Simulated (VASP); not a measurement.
# Mg5Zn11Si16P32 (P1) in VASP: single point with HSE06

Aim: the single point of Mg5Zn11Si16P32 with HSE06.

Everything below comes from runs of VASP 6.6.1. Logs are shortened: lines on timing, memory, paths and dates and some standing lists are left out, and cuts for length are marked.

## 1. The cell of the first run

The typed cell holds 64 atoms: a = 10.892 Å, b = 10.900 Å, c = 10.423 Å, α = 90.00°, β = 90.00°, γ = 90.00°.

## 2. Single point, HSE06

POSCAR reads:

```
Mg5Zn11Si16P32
1.0
   10.8920960000     -0.0000580000     -0.0000140000
   -0.0000580000     10.8999480000     -0.0000140000
   -0.0000130000     -0.0000130000     10.4230730000
Mg Zn Si P
5 11 16 32
Direct
    0.0000430000      0.0005780000      0.9990080000
    0.4997620000      0.7503080000      0.2494980000
    0.2524570000      0.9993470000      0.7509220000
    0.7490660000      0.9976690000      0.7498580000
    0.2492110000      0.2498000000      0.4991540000
    0.0000310000      0.5000030000      0.0012420000
    0.5009380000      0.0015510000      0.0010160000
    0.4980230000      0.4998220000      0.0007690000
    0.9986980000      0.2485500000      0.2501650000
    0.0009320000      0.7499720000      0.2504920000
    0.5014250000      0.2499750000      0.2504090000
    0.2495360000      0.5003710000      0.7501870000
    0.7497420000      0.4996530000      0.7502720000
    0.2486390000      0.7505270000      0.5000760000
    0.7508860000      0.2507960000      0.4997200000
    0.7500320000      0.7481410000      0.4997440000
    0.9983200000      0.9976080000      0.4977970000
    0.9978310000      0.5030060000      0.4970490000
    0.5039960000      0.0001660000      0.4994200000
    0.5024060000      0.5004960000      0.5009270000
    0.2505310000      0.0009430000      0.2470700000
    0.2473910000      0.5001270000      0.2506170000
    0.7513040000      0.0021810000      0.2496130000
    0.7530570000      0.4978000000      0.2505410000
    0.2535820000      0.2558700000      0.0016830000
    0.2502380000      0.7454030000      0.9973720000
    0.7480290000      0.2560800000      0.0021630000
    0.7502180000      0.7444260000      0.0002700000
    0.9974600000      0.2583690000      0.7497150000
    0.0004600000      0.7418380000      0.7462640000
    0.5029680000      0.2565430000      0.7522260000
    0.5008790000      0.7449480000      0.7495940000
    0.1395370000      0.1330850000      0.1289530000
    0.1333850000      0.6249030000      0.1252760000
    0.6337100000      0.1259640000      0.1242790000
    0.6388270000      0.6158830000      0.1213780000
    0.1025580000      0.1247800000      0.6274320000
    0.1184520000      0.6213350000      0.6221590000
    0.6114630000      0.1319830000      0.6216990000
    0.6198080000      0.6238910000      0.6243900000
    0.3679710000      0.3776110000      0.1284280000
    0.3597220000      0.8789940000      0.1161310000
    0.8688100000      0.3737890000      0.1266970000
    0.8606360000      0.8691770000      0.1286060000
    0.3806640000      0.1092020000      0.3695890000
    0.3691560000      0.6106170000      0.3805440000
    0.8752830000      0.1168000000      0.3743740000
    0.8734660000      0.6190510000      0.3735140000
    0.1166080000      0.3879020000      0.3690180000
    0.1260700000      0.8842900000      0.3731790000
    0.6258900000      0.3828750000      0.3747350000
    0.6333690000      0.8892600000      0.3802910000
    0.1262620000      0.3696160000      0.8749750000
    0.1235710000      0.8518320000      0.8720510000
    0.6249760000      0.3719840000      0.8770410000
    0.6189090000      0.8577180000      0.8816840000
    0.3887990000      0.3816770000      0.6305860000
    0.3912910000      0.8689080000      0.6193330000
    0.8812530000      0.3791760000      0.6225170000
    0.8888140000      0.8659400000      0.6196180000
    0.3821100000      0.1424400000      0.8802580000
    0.3749000000      0.6291960000      0.8740070000
    0.8729990000      0.1489060000      0.8754970000
    0.8745900000      0.6297660000      0.8736850000
```

INCAR.step1 reads:

```
PREC     = Accurate       # precision mode
ENCUT    = 520            # plane-wave cutoff, eV
EDIFF    = 1E-5           # SCF threshold, eV
ISMEAR   = -1             # smearing method
SIGMA    = 0.05           # smearing width, eV
LREAL    = Auto         
LASPH    = T              # aspherical terms in the spheres
NELM     = 100            # most SCF steps
ALGO     = Normal         # electronic algorithm
ISIF     = 2              # what is computed and relaxed
LWAVE    = T              # write WAVECAR
LCHARG   = F              # write CHGCAR
GGA      = PE             # functional
NBANDS   = 221            # bands
LUSENCCL = F
```

INCAR.step2 reads:

```
PREC     = Accurate       # precision mode
ENCUT    = 520            # plane-wave cutoff, eV
EDIFF    = 1E-7           # SCF threshold, eV
ISMEAR   = -1             # smearing method
SIGMA    = 0.05           # smearing width, eV
LREAL    = Auto         
LASPH    = T              # aspherical terms in the spheres
NELM     = 100            # most SCF steps
ALGO     = Normal         # electronic algorithm
ISIF     = 2              # what is computed and relaxed
LWAVE    = F              # write WAVECAR
LCHARG   = F              # write CHGCAR
GGA      = PE             # functional
LHFCALC  = T              # exact exchange
HFSCREEN = 0.2079         # screening, 1/A
PRECFOCK = Fast         
ISTART   = 1            
NBANDS   = 221            # bands
LUSENCCL = F
```

KPOINTS reads:

```
regular mesh
0
Gamma
  1 1 1
```

Potentials or basis: VASP PAW PBE potentials, release 64 (Mg, Zn, Si, P).

Command:

```
cat potpaw_PBE.64/Mg/POTCAR potpaw_PBE.64/Zn/POTCAR potpaw_PBE.64/Si/POTCAR potpaw_PBE.64/P/POTCAR > POTCAR
cp INCAR.step1 INCAR
mpirun -np 1 vasp_gam > vasp.out
cp INCAR.step2 INCAR
mpirun -np 1 vasp_gam > vasp.out
```

OUTCAR:

```text
PREC = Accurate
   ENCUT = 520
   EDIFF = 1E-7
   ISMEAR = -1
   LREAL = Auto
   LASPH = T
   NELM = 100
   ISIF = 2
   GGA = PE
   LHFCALC = T
   HFSCREEN = 0.2079
   PRECFOCK = Fast
   ISTART = 1

 ion  position               nearest neighbor table
   1  0.000  0.001  0.999-  44 2.49  63 2.49  54 2.49  33 2.50
   2  0.500  0.750  0.249-  46 2.49  36 2.49  42 2.50  52 2.50
   3  0.252  0.999  0.751-  54 2.48  58 2.49  37 2.49  61 2.50
   4  0.749  0.998  0.750-  39 2.48  60 2.49  56 2.49  63 2.50
   5  0.249  0.250  0.499-  49 2.49  37 2.49  45 2.49  57 2.50
   6  0.000  0.500  0.001-  34 2.37  64 2.37  53 2.38  43 2.38
[... 56 lines left out ...]
  63  0.873  0.149  0.875-  27 2.23  29 2.23   1 2.49   4 2.50
  64  0.875  0.630  0.874-  30 2.27  28 2.27  13 2.35   6 2.37

  LATTYP: Found a simple orthorhombic cell.
 ALAT       =    10.4230730000
 B/A-ratio  =     1.0449985336
 C/A-ratio  =     1.0457518623

  Lattice vectors:

 A1 = (  -0.0000130000,  -0.0000130000,  10.4230730000)
 A2 = (  10.8920960000,  -0.0000580000,  -0.0000140000)
 A3 = (  -0.0000580000,  10.8999480000,  -0.0000140000)

Analysis of symmetry for initial positions (statically):
=====================================================================
 Subroutine PRICEL returns:
 Original cell was already a primitive cell.

 Routine SETGRP: Setting up the symmetry group for a
 simple orthorhombic supercell.

 Subroutine GETGRP returns: Found  1 space group operations
 (whereof  1 operations were pure point group operations)
 out of a pool of  8 trial point group operations.

The static configuration has the point symmetry C_1 .

Analysis of symmetry for dynamics (positions and initial velocities):
=====================================================================
 Subroutine PRICEL returns:
 Original cell was already a primitive cell.

 Routine SETGRP: Setting up the symmetry group for a
 simple orthorhombic supercell.

 Subroutine GETGRP returns: Found  1 space group operations
 (whereof  1 operations were pure point group operations)
 out of a pool of  8 trial point group operations.

The dynamic configuration has the point symmetry C_1 .

 Subroutine INISYM returns: Found  1 space group operations
[... 206 lines left out ...]
   TEBEG  =    0.0;   TEEND  =   0.0 temperature during run
   PSTRESS=    0.0 pullay stress
   NELECT =     366.0000    total number of electrons
   NUPDOWN=      -1.0000    fix difference up-down
   EMIN   =  10.00;   EMAX   =-10.00  energy-range for DOS
   EFERMI =   0.00;   METHOD = LEGACY
   ISMEAR =    -1;   SIGMA  =   0.05  broadening in eV -4-tet -1-fermi 0-gaus
   EFERMI_NEDOS =   21; number of points for ismear=-14 and -15
   IALGO  =     38    algorithm
   IMIX   =      1    mixing-type and parameters
     AMIX     =   0.40;   BMIX     =  1.00
     AMIX_MAG =   1.60;   BMIX_MAG =  1.00
  volume/ion in A,a.u.               =      19.34       130.48
  Fermi-wavevector in a.u.,A,eV,Ry     =   1.090749  2.061216 16.187291  1.189732
  Thomas-Fermi vector in A             =   2.226979
   LORBIT       =      0    0 simple, 1 ext, 2 COOP (PROOUT), +10 PAW based schemes
   GGA     = PE    functional components
   LHFCALC =     T    Hartree Fock is set to
   PRECFOCK=fast      Normal, Fast or Accurate (Low or Medium for compatibility)
   ENCUT4O =  -1.0   cutoff for four orbital integrals eV
   NKREDX  =     1    reduce k-point grid by
   NKREDY  =     1    reduce k-point grid by
   NKREDZ  =     1    reduce k-point grid by
   AEXX    =    0.2500 exact exchange contribution
   HFSCREEN=    0.2079 screening length (either q_TF or 0.3 A-1)
   HFSCREENC=   0.2079 screening length for correlation (either q_TF or 0.3 A-1)
   ENCUTFOCK=  -1.0 apply spherical cutoff to Coloumb kernel
   IVDW    =     0    specifies the selected vdW correction
   LEPSILON=     F    determine dielectric tensor
   LRPA    =     F    only Hartree local field effects (RPA)
 non-spin polarized calculation
  energy-cutoff  :      520.00
  volume of cell :     1237.46
 maximum number of plane-waves:     16688
 NGX is ok and might be reduce to    84
  NGX = 42; NGY = 42; NGZ = 40

 number of electron     365.9999805 magnetization

 Free energy of the ion-electron system (eV)
  ---------------------------------------------------
  ext. energy  EPLUGINS =         0.00000000
  ---------------------------------------------------
  free energy    TOTEN  =      -351.12648547 eV

  energy without entropy =     -351.12648546  energy(sigma->0) =     -351.12648546

 E-fermi :   5.0069     XC(G=0):  -7.9652

 val. band max:        4.0077687422   @ k =   0.0000   0.0000   0.0000
 cond. band min:       6.0012968588   @ k =   0.0000   0.0000   0.0000
 fundamental gap:      1.9935281166
 Fermi energy:         5.0069243528

 k-point     1 :       0.0000    0.0000    0.0000
  band No.  band energies     occupation
      1     -10.1487      2.00000
      2      -9.3841      2.00000
      3      -9.3704      2.00000
      4      -9.3597      2.00000
      5      -9.3443      2.00000
      6      -9.0692      2.00000
[... 187 lines left out ...]
    194       6.9751      0.00000
    195       7.0161      0.00000
 [bands above 195 left out]

------------------------ aborting loop because EDIFF is reached ----------------------------------------

  FORCE on cell =-STRESS in cart. coord.  units (eV):
  Direction    XX          YY          ZZ          XY          YZ          ZX
  --------------------------------------------------------------------------------------
  -------------------------------------------------------------------------------------
  Total       11.5782964     11.5082093      7.7203699      0.2505983      0.7142577      0.4793335
  in kB       14.9907576     14.9000137      9.9957878      0.3244569      0.9247703      0.6206070
  external PRESSURE =      13.2955197 kB  Pullay stress =       0.0000000 kB

 VOLUME and BASIS-vectors are now :
 -----------------------------------------------------------------------------
  energy-cutoff  :      520.00
  volume of cell :     1237.46
      direct lattice vectors                 reciprocal lattice vectors
    10.892096000 -0.000058000 -0.000014000     0.091809694  0.000000489  0.000000115
    -0.000058000 10.899948000 -0.000014000     0.000000489  0.091743557  0.000000114
    -0.000013000 -0.000013000 10.423073000     0.000000123  0.000000123  0.095940996

 POSITION                                       TOTAL-FORCE (eV/Angst)
 -----------------------------------------------------------------------------------
      0.00046      0.00629     10.41273         0.026699      0.021767      0.013135
      5.44341      8.17829      2.60052         0.042981      0.017964      0.019592
      2.74972     10.89281      7.82690         0.021267      0.026797      0.010700
      8.15883     10.87449      7.81580         0.038508      0.042139      0.019912
      2.71441      2.72279      5.20271         0.029145      0.045112      0.011587
      0.00031      5.45001      0.01294        -0.005115     -0.009250     -0.013042
[... 56 lines left out ...]
      9.50877      1.62301      9.12535        -0.017387      0.151599     -0.047434
      9.52607      6.86435      9.10646         0.035452      0.490446      0.014388
 -----------------------------------------------------------------------------------
    total drift:                                0.004119     -0.002864      0.001228

  FREE ENERGIE OF THE ION-ELECTRON SYSTEM (eV)
  ---------------------------------------------------
  free  energy   TOTEN  =      -351.1264854676 eV

  energy  without entropy=     -351.1264854579  energy(sigma->0) =     -351.12648546
```

Run time: 4 min. Hardware: 1 × NVIDIA H100 80GB with 1 thread of Intel Xeon Platinum 8481C at 2.70GHz (Sapphire Rapids), shared host; peak memory 1.7 GiB.

Results:

* Free energy: -351.1265 eV
* Pressure: 1.3 GPa
* Largest force: 0.533 eV/Å
* Band gap on the k mesh: 1.99 eV

Forces in eV/Å, atoms in the order of the input:
```
Mg   0.027  0.022  0.013
Mg   0.043  0.018  0.020
Mg   0.021  0.027  0.011
Mg   0.039  0.042  0.020
Mg   0.029  0.045  0.012
Zn  -0.005 -0.009 -0.013
Zn   0.005 -0.017 -0.039
Zn   0.011 -0.009 -0.002
Zn  -0.017  0.006 -0.014
Zn  -0.011 -0.008 -0.036
Zn  -0.013  0.014 -0.024
Zn  -0.022  0.001 -0.035
Zn  -0.014 -0.002 -0.015
Zn   0.002 -0.009 -0.022
Zn   0.006  0.002 -0.029
Zn  -0.004 -0.021 -0.023
Si  -0.069 -0.002  0.007
Si  -0.056 -0.065  0.011
Si  -0.079 -0.035 -0.003
Si  -0.056 -0.067 -0.012
Si  -0.040 -0.079  0.015
Si  -0.016 -0.065 -0.013
Si  -0.075 -0.069 -0.012
Si  -0.048 -0.048  0.003
Si  -0.060 -0.052 -0.013
Si  -0.094 -0.048  0.012
Si  -0.029 -0.041 -0.011
Si  -0.088 -0.037  0.005
Si  -0.079 -0.101 -0.024
Si  -0.018 -0.054  0.023
Si  -0.054 -0.056 -0.008
Si  -0.021 -0.062 -0.002
P    0.342 -0.138 -0.141
P    0.520  0.027  0.004
P    0.500  0.013  0.019
P    0.339  0.146  0.105
P   -0.163  0.023  0.026
P   -0.462  0.060 -0.001
P   -0.328 -0.082  0.128
P   -0.449  0.068 -0.006
P   -0.462  0.061  0.033
P   -0.329 -0.044  0.104
P   -0.458  0.031  0.028
P   -0.303  0.162 -0.096
P   -0.050 -0.336  0.128
P    0.139 -0.296 -0.070
P    0.087 -0.452  0.012
P    0.030 -0.443  0.012
P    0.131  0.331  0.131
P    0.027  0.532  0.009
P    0.030  0.494  0.022
P   -0.131  0.345 -0.139
P    0.076 -0.431  0.012
P    0.048 -0.162  0.020
P    0.049 -0.438  0.005
P    0.153 -0.315 -0.086
P    0.347 -0.137 -0.148
P    0.349  0.145  0.101
P    0.519  0.020  0.000
P    0.327  0.128  0.134
P   -0.125  0.329 -0.139
P    0.014  0.493  0.023
P   -0.017  0.152 -0.047
P    0.035  0.490  0.014
```

Levels at points of the mesh, in eV from the valence-band top:
```
           k point  band 179  band 180  band 181  band 182  band 183  band 184  band 185  band 186  band 187  band 188
(0.00, 0.00, 0.00)     -0.50     -0.48     -0.16     -0.16      0.00      1.99      2.32      2.32      2.55      2.57
```

Caveat: the k points lie up to 0.60 Å⁻¹ apart; the PAW data sets were made with another functional, which shifts forces and pressure a little.
